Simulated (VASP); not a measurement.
# Re (P6_3/mmc) in VASP: elastic constants with PBE

Aim: the elastic constants of Re with PBE.

Program: VASP 6.6.1. These are calculated values, not measurements. Logs are shortened: lines on timing, memory, paths and dates and some standing lists are left out, and cuts for length are marked.

## Step 1: The cell of the first run

The structure is hexagonal, space group P6_3/mmc (No. 194). Conventional cell: a = 2.761 Å, b = 2.761 Å, c = 4.458 Å, α = 90.00°, β = 90.00°, γ = 120.00°. Within 3.6 Å of Re (site symmetry -6m2) lie 12 Re at 2.74 to 2.76 Å.

## Step 2: Elastic constants, PBE

File INCAR:

```
SYSTEM = Re
PREC = Accurate
ENCUT = 600
EDIFF = 1E-8
ISMEAR = -1
SIGMA = 0.05
LREAL = .FALSE.
LASPH = .TRUE.
NELM = 100
ALGO = Normal
ISIF = 3
LWAVE = .FALSE.
LCHARG = .FALSE.
GGA = PE
NBANDS = 14
IBRION = 6
NFREE = 2
POTIM = 0.015
NSW = 1
```

File KPOINTS:

```
regular mesh
0
G
  8 8 5
  0 0 0
```

File POSCAR:

```
Re
1.0
    2.7608000000      0.0000000000      0.0000000000
   -1.3804000000      2.3909229348      0.0000000000
    0.0000000000      0.0000000000      4.4582000000
Re
2
Direct
    0.6666666667      0.3333333333      0.7500000000
    0.3333333333      0.6666666667      0.2500000000
```

Potentials or basis: VASP PAW PBE potentials, release 64 (Re).

The run is started by

```bash
$ cat potpaw_PBE.64/Re/POTCAR > POTCAR
$ mpirun -np 1 vasp_std > vasp.out
```

OUTCAR:

```text
SYSTEM = Re
   PREC = Accurate
   ENCUT = 600
   EDIFF = 1E-8
   ISMEAR = -1
   LREAL = .FALSE.
   LASPH = .TRUE.
   NELM = 100
   ISIF = 3
   GGA = PE
   IBRION = 6
   NFREE = 2
   POTIM = 0.015
   NSW = 1

 ion  position               nearest neighbor table
   1  0.667  0.333  0.750-   2 2.74   2 2.74   2 2.74   2 2.74   2 2.74   2 2.74
   2  0.333  0.667  0.250-   1 2.74   1 2.74   1 2.74   1 2.74   1 2.74   1 2.74

  LATTYP: Found a hexagonal cell.
 ALAT       =     2.7608000000
 C/A-ratio  =     1.6148217908

  Lattice vectors:

 A1 = (   2.7608000000,   0.0000000000,   0.0000000000)
 A2 = (  -1.3804000000,   2.3909229348,   0.0000000000)
 A3 = (   0.0000000000,   0.0000000000,   4.4582000000)

Analysis of symmetry for initial positions (statically):
=====================================================================
 Subroutine PRICEL returns:
 Original cell was already a primitive cell.

 Routine SETGRP: Setting up the symmetry group for a
 hexagonal supercell.

 Subroutine GETGRP returns: Found 24 space group operations
 (whereof 12 operations were pure point group operations)
 out of a pool of 24 trial point group operations.

The static configuration has the point symmetry D_3d.
 The point group associated with its full space group is D_6h.

Analysis of symmetry for dynamics (positions and initial velocities):
=====================================================================
 Subroutine PRICEL returns:
 Original cell was already a primitive cell.

 Routine SETGRP: Setting up the symmetry group for a
 hexagonal supercell.

 Subroutine GETGRP returns: Found 24 space group operations
 (whereof 12 operations were pure point group operations)
 out of a pool of 24 trial point group operations.

The dynamic configuration has the point symmetry D_3d.
 The point group associated with its full space group is D_6h.

 Subroutine INISYM returns: Found 24 space group operations
 (whereof 12 operations are pure point group operations),
 and found     1 'primitive' translations

----------------------------------------------------------------------------------------

                                     Primitive cell

  volume of cell :      29.4280

  direct lattice vectors                    reciprocal lattice vectors
     2.760800000  0.000000000  0.000000000     0.362213851  0.209124264  0.000000000
    -1.380400000  2.390922935  0.000000000     0.000000000  0.418248529  0.000000000
     0.000000000  0.000000000  4.458200000     0.000000000  0.000000000  0.224305774

  length of vectors
     2.760800000  2.760800000  4.458200000     0.418248529  0.418248529  0.224305774

  position of ions in fractional coordinates (direct lattice)
     0.666666667  0.333333333  0.750000000
     0.333333333  0.666666667  0.250000000

  ion indices of the primitive-cell ions
   primitive index   ion index
                 1           1
                 2           2

----------------------------------------------------------------------------------------

 KPOINTS: regular mesh

Automatic generation of k-mesh.
 Grid dimensions read from file:
 generate k-points for:    8    8    5

 Generating k-lattice:

  Cartesian coordinates                     Fractional coordinates (reciprocal lattice)
[... 110 lines left out ...]

------------------------ aborting loop because EDIFF is reached ----------------------------------------

  FORCE on cell =-STRESS in cart. coord.  units (eV):
  Direction    XX          YY          ZZ          XY          YZ          ZX
  --------------------------------------------------------------------------------------
  -------------------------------------------------------------------------------------
  Total        1.0201592      1.0201592      1.0673830      0.0000000      0.0000000      0.0000000
  in kB       55.5416088     55.5416088     58.1126672      0.0000000      0.0000000      0.0000000
  external PRESSURE =      56.3986283 kB  Pullay stress =       0.0000000 kB
[... 89 lines left out ...]
  FREE ENERGIE OF THE ION-ELECTRON SYSTEM (eV)
  ---------------------------------------------------
  free  energy   TOTEN  =       -24.8264790424 eV

  energy  without entropy=      -24.8150813755  energy(sigma->0) =      -24.82078021

[... ionic steps 4 to 14 ...]

--------------------------------------- Ionic step       15  -------------------------------------------

 number of electron      14.0000000 magnetization

------------------------ aborting loop because EDIFF is reached ----------------------------------------
[... 67 lines left out ...]
--------------------------------------- Ionic step       17  -------------------------------------------

 number of electron      14.0000000 magnetization

 Free energy of the ion-electron system (eV)
  ---------------------------------------------------
  ext. energy  EPLUGINS =         0.00000000
  ---------------------------------------------------
  free energy    TOTEN  =       -24.85664971 eV

  energy without entropy =      -24.84543783  energy(sigma->0) =      -24.85104377

 E-fermi :   7.8644     XC(G=0): -13.7300

 val. band max:        7.8142145793   @ k =   0.1250   0.1250   0.0000
 cond. band min:       7.8829289381   @ k =   0.1250   0.0000   0.0000
 fundamental gap:      0.0687143588
 Fermi energy:         7.8643591806

 k-point     1 :       0.0000    0.0000    0.0000
  band No.  band energies     occupation
      1      -1.9811      2.00000
      2       1.2595      2.00000
      3       6.2999      2.00000
      4       6.2999      2.00000
      5       6.3115      2.00000
      6       7.1344      2.00000
      7       7.1344      2.00000
      8       8.0813      0.02578
      9       8.0813      0.02578
     10       8.5097      0.00000
     11      11.2555      0.00000
     12      11.2555      0.00000
     13      17.9029      0.00000
     14      22.0264      0.00000
[... 377 lines left out ...]
      1       1.5138      2.00000
      2       2.1508      2.00000
      3       3.7098      2.00000
      4       4.2776      2.00000
      5       7.1596      2.00000
      6       7.5382      1.99707
      7       7.9758      0.19432
      8       9.0175      0.00000
      9      11.1268      0.00000
     10      11.1307      0.00000
     11      11.5493      0.00000
     12      12.8468      0.00000
     13      19.5290      0.00000
     14      21.1594      0.00000

 [... further k-points ...]
[... 5 lines left out ...]
  --------------------------------------------------------------------------------------
  -------------------------------------------------------------------------------------
  Total        1.0234055      1.0234055      1.0840174      0.0000000      0.0000000      0.0000000
  in kB       55.7183488     55.7183488     59.0183109      0.0000000      0.0000000      0.0000000
  external PRESSURE =      56.8183362 kB  Pullay stress =       0.0000000 kB
[... 17 lines left out ...]
  FREE ENERGIE OF THE ION-ELECTRON SYSTEM (eV)
  ---------------------------------------------------
  free  energy   TOTEN  =       -24.8566497077 eV

  energy  without entropy=      -24.8454378342  energy(sigma->0) =      -24.85104377

 INTERNAL STRAIN TENSORS FROM STRAINED CELLS
 ============================================

 INTERNAL STRAIN TENSOR FOR ION    1 for displacements in x,y,z  (eV/Angst):
          X           Y           Z          XY          YZ          ZX
  --------------------------------------------------------------------------------
  x     0.00000     0.00000     0.00000     2.06233     0.00000     0.00000
  y     2.14054    -2.12396    -0.00000     0.00001    -0.00013     0.00031
  z     0.00000     0.00000     0.00000     0.00000    -0.07686    -0.00000

 INTERNAL STRAIN TENSORS FROM DISPLACED ATOMS
 ============================================

 INTERNAL STRAIN TENSOR FOR ION    1 for displacements in x,y,z  (eV/Angst):
          X           Y           Z          XY          YZ          ZX
  --------------------------------------------------------------------------------
  x     0.00000    -0.00000     0.00000     2.19876     0.00000     0.00000
  y     2.19876    -2.19876     0.00000     0.00000     0.00000     0.00000
  z    -0.00000    -0.00000     0.00000     0.00000     0.00000     0.00000

 INTERNAL STRAIN TENSOR FOR ION    2 for displacements in x,y,z  (eV/Angst):
          X           Y           Z          XY          YZ          ZX
  --------------------------------------------------------------------------------
  x     0.00000     0.00000     0.00000    -2.19876     0.00000     0.00000
  y    -2.19876     2.19876    -0.00000     0.00000     0.00000     0.00000
  z     0.00000     0.00000    -0.00000     0.00000     0.00000     0.00000

 Eigenvectors and eigenvalues of the dynamical matrix
 ----------------------------------------------------

   1 f  =    4.109471 THz    25.820570 2PiTHz  137.077209 cm-1    16.995400 meV
             X         Y         Z           dx          dy          dz
      1.380400  0.796974  3.343650     0.000000    0.000000    0.707107
     -0.000000  1.593949  1.114550     0.000000   -0.000000   -0.707107
[... 21 lines left out ...]
   6 f  =    0.000000 THz     0.000000 2PiTHz    0.000001 cm-1     0.000000 meV
             X         Y         Z           dx          dy          dz
      1.380400  0.796974  3.343650     0.597047   -0.372275   -0.070330
     -0.000000  1.593949  1.114550     0.597047   -0.372275   -0.070330

--------------------------------------------------------------------------------------------------------

 ELASTIC MODULI CONTR FROM IONIC RELAXATION (kBar)
 Direction    XX          YY          ZZ          XY          YZ          ZX
 --------------------------------------------------------------------------------
 XX         -56.6601     56.6601     -0.0000      0.0000      0.0000      0.0000
 YY          56.6601    -56.6601      0.0000     -0.0000      0.0000      0.0000
 ZZ          -0.0000      0.0000     -0.0000      0.0000      0.0000      0.0000
 XY           0.0000     -0.0000      0.0000    -56.6601      0.0000      0.0000
 YZ           0.0000      0.0000      0.0000      0.0000      0.0000      0.0000
 ZX           0.0000      0.0000      0.0000      0.0000      0.0000      0.0000
 --------------------------------------------------------------------------------

 TOTAL ELASTIC MODULI (kBar)
 Direction    XX          YY          ZZ          XY          YZ          ZX
 --------------------------------------------------------------------------------
 XX        6999.1417   2670.4163   2031.8989      0.0000      0.0000      0.0000
 YY        2670.4163   6999.1418   2031.8989     -0.0000      0.0000      0.0000
 ZZ        2031.8989   2031.8989   7930.7415      0.0000      0.0000      0.0000
 XY           0.0000     -0.0000      0.0000   2164.3627     -0.0000      0.0000
 YZ           0.0000     -0.0000      0.0000      0.0000   1818.7139      0.0000
 ZX           0.0000      0.0000      0.0000      0.0000      0.0000   1818.7137
 --------------------------------------------------------------------------------
```

Wall time 3.3 min (1 thread of Intel Xeon 6975P-C (Granite Rapids), shared host); peak memory 0.23 GiB.

Results:

| Property | Result |
| --- | --- |
| Voigt bulk modulus | 399 GPa |
| Highest phonon frequency at Γ | 137 cm⁻¹ |

Phonon frequencies in cm⁻¹ (negative: imaginary):
```tsv
q point	frequencies
(0.000, 0.000, 0.000)	0 0 0 116 116 137
```

Elastic tensor in Voigt notation (GPa, in the Cartesian axes of the cell as first typed):
```
706 273 209   0   0   0
273 706 209   0   0   0
209 209 799   0   0   0
  0   0   0 182   0   0
  0   0   0   0 182   0
  0   0   0   0   0 216
```

Clamped-ion elastic tensor (GPa):
```
711 267 209   0   0   0
267 711 209   0   0   0
209 209 799   0   0   0
  0   0   0 182   0   0
  0   0   0   0 182   0
  0   0   0   0   0 222
```

On the elastic constants: the cell is under a pressure of 5.6 GPa, the mean of the first three numbers on the first "in kB" line of OUTCAR. VASP's IBRION = 6 tables leave the pressure out of the nine constants of the upper-left block (C11, C12, …, C33). This is a convention, and it matters only for a stressed cell: the moduli and the test of stability need the slopes of stress against strain, which include it. So 5.6 GPa was added to those nine, and the others, such as C44, are unchanged. That makes C11 706 GPa in place of 700, and the Voigt bulk modulus 399 GPa in place of 393. The table in the OUTCAR excerpt is as VASP printed it.

Caveat: the cell is under stress, which shifts elastic constants; spin-orbit coupling is left out, which moves the levels of the heavy elements.
